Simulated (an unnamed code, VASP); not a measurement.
**BaSr3Ti4O12 in VASP and in the unnamed code**

File POSCAR:

```
BaSr3Ti4O12
1.0
    3.9683520000      0.0000000000      0.0000000000
    0.0000000000      3.9683520000      0.0000000000
    0.0000000000      0.0000000000     15.8764150000
Ba Sr Ti O
1 3 4 12
Direct
    0.0000000000      0.0000000000      0.0000000000
    0.0000000000      0.0000000000      0.2509200000
    0.0000000000      0.0000000000      0.5000000000
    0.0000000000      0.0000000000      0.7490800000
    0.5000000000      0.5000000000      0.1281750000
    0.5000000000      0.5000000000      0.3754390000
    0.5000000000      0.5000000000      0.6245610000
    0.5000000000      0.5000000000      0.8718250000
    0.0000000000      0.5000000000      0.1297380000
    0.0000000000      0.5000000000      0.3751920000
    0.0000000000      0.5000000000      0.6248080000
    0.0000000000      0.5000000000      0.8702620000
    0.5000000000      0.5000000000      0.0000000000
    0.5000000000      0.5000000000      0.2514330000
    0.5000000000      0.5000000000      0.5000000000
    0.5000000000      0.5000000000      0.7485670000
    0.5000000000      0.0000000000      0.1297380000
    0.5000000000      0.0000000000      0.3751920000
    0.5000000000      0.0000000000      0.6248080000
    0.5000000000      0.0000000000      0.8702620000
```

INCAR.step1

```
SYSTEM = BaSr3Ti4O12
PREC     = Accurate       ! precision mode
ENCUT    = 520            ! plane-wave cutoff, eV
ISMEAR   = -1             ! smearing method
SIGMA    = 0.02           ! smearing width, eV
LREAL    = Auto         
LASPH    = .TRUE.         ! aspherical terms in the spheres
NELM     = 60             ! most SCF steps
NBANDS   = 96             ! bands
GGA      = PE             ! functional
ALGO     = Normal         ! electronic algorithm
EDIFF    = 1E-4           ! SCF threshold, eV
LWAVE    = .TRUE.         ! write WAVECAR
LCHARG   = .FALSE.        ! write CHGCAR
```

INCAR.step2

```
SYSTEM = BaSr3Ti4O12
PREC     = Accurate       ! precision mode
ENCUT    = 520            ! plane-wave cutoff, eV
EDIFF    = 1E-8           ! SCF threshold, eV
ISMEAR   = -1             ! smearing method
SIGMA    = 0.02           ! smearing width, eV
LREAL    = Auto         
LASPH    = .TRUE.         ! aspherical terms in the spheres
NELM     = 60             ! most SCF steps
ALGO     = Normal         ! electronic algorithm
ISIF     = 2              ! what is computed and relaxed
LWAVE    = .FALSE.        ! write WAVECAR
LCHARG   = .FALSE.        ! write CHGCAR
METAGGA  = R2SCAN         ! meta-GGA
LMIXTAU  = .TRUE.       
LEFG     = .TRUE.       
NBANDS   = 96             ! bands
ISTART   = 1
```

KPOINTS

```
regular mesh
0
G
  6 6 2
  0 0 0
```

Input for the unnamed code:

```yaml
crystal:
  lattice:
    - [3.968352, 0.0, 0.0]
    - [0.0, 3.968352, 0.0]
    - [0.0, 0.0, 15.876415]
  atoms:
    - { symbol: Ba, position: [0.0, 0.0, 0.0] }
    - { symbol: Sr, position: [0.0, 0.0, 0.25092] }
    - { symbol: Sr, position: [0.0, 0.0, 0.5] }
    - { symbol: Sr, position: [0.0, 0.0, 0.74908] }
    - { symbol: Ti, position: [0.5, 0.5, 0.128175] }
    - { symbol: Ti, position: [0.5, 0.5, 0.375439] }
    - { symbol: Ti, position: [0.5, 0.5, 0.624561] }
    - { symbol: Ti, position: [0.5, 0.5, 0.871825] }
    - { symbol: O, position: [0.0, 0.5, 0.129738] }
    - { symbol: O, position: [0.0, 0.5, 0.375192] }
    - { symbol: O, position: [0.0, 0.5, 0.624808] }
    - { symbol: O, position: [0.0, 0.5, 0.870262] }
    - { symbol: O, position: [0.5, 0.5, 0.0] }
    - { symbol: O, position: [0.5, 0.5, 0.251433] }
    - { symbol: O, position: [0.5, 0.5, 0.5] }
    - { symbol: O, position: [0.5, 0.5, 0.748567] }
    - { symbol: O, position: [0.5, 0.0, 0.129738] }
    - { symbol: O, position: [0.5, 0.0, 0.375192] }
    - { symbol: O, position: [0.5, 0.0, 0.624808] }
    - { symbol: O, position: [0.5, 0.0, 0.870262] }
kpoints:
  mp_grid: { grid: [6, 6, 2] }
scf:
  occupations: { method: fermi_dirac, width: 0.02 }
hamiltonian:
  xc: r2scan
  pseudopotentials: { kind: paw, frozen_core: stored }
output:
  forces: true
  stress: true
  populations: true
  efg:
    quadrupole_moments_barn: { Ba: 0.236, Sr: 0.305, Ti: 0.247, O: -0.02558 }
```

Alike in both runs: task electric field gradients; functional r2SCAN; k mesh 6 × 6 × 2; occupations fermi-dirac, width 0.02 eV; no spin polarisation.

|  | VASP | unnamed code |
| --- | --- | --- |
| version | VASP 6.6.1 | unnamed code |
| potentials or method | VASP PAW PBE potentials, release 64 (Ba_sv, Sr_sv, Ti_sv, O) | plane-wave PAW, scalar-relativistic |
| plane-wave cutoff (eV) | 520 | 500 |
| valence electrons in the cell | 160 | 160 |

The unnamed code gave:

```
gap on the k mesh at the Fermi level (eV)                     : 2.11
pressure (GPa)                                                : -5.3
traceless stress, the component that is largest in VASP (GPa) : -0.06
rms of the force components (eV/Å)                            : 0.033
size of Vzz on the site where it differs most (V/Å²)          : 22.4
```

Q: Estimate VASP's values.

A: gap on the k mesh at the Fermi level (eV): 2.12; pressure (GPa): -4.1; traceless stress, the component that is largest in VASP (GPa): -0.06; rms of the force components (eV/Å): 0.033; size of Vzz on the site where it differs most (V/Å²): 20.6.

VASP's potentials were made for PBE, not for r2SCAN. Atom by atom the forces differ by 0.009 eV/Å (rms over components). With one functional, cell and mesh, what is left measures potentials, basis and numerics.

Neither program's run includes spin-orbit coupling.

How long it took:

|  | VASP | unnamed code |
| --- | --- | --- |
| wall time | not given | 75 s |
| run on | 1 core | 1 thread |
| processor | virtual AMD Turin | Intel Xeon Platinum 8259CL (Skylake/Cascade Lake) |
| launch command | `mpirun -np 1 vasp_std > vasp.out` | `dft run input.yaml --threads 1 --pin off --max-ram 3072MiB --backend cpu --events-out ev --progress --plain --runs-dir out` |

Each time is that of a single run on a shared host, so it is rough. A run may also have computed things that aren't shown. The unnamed code was a development build.
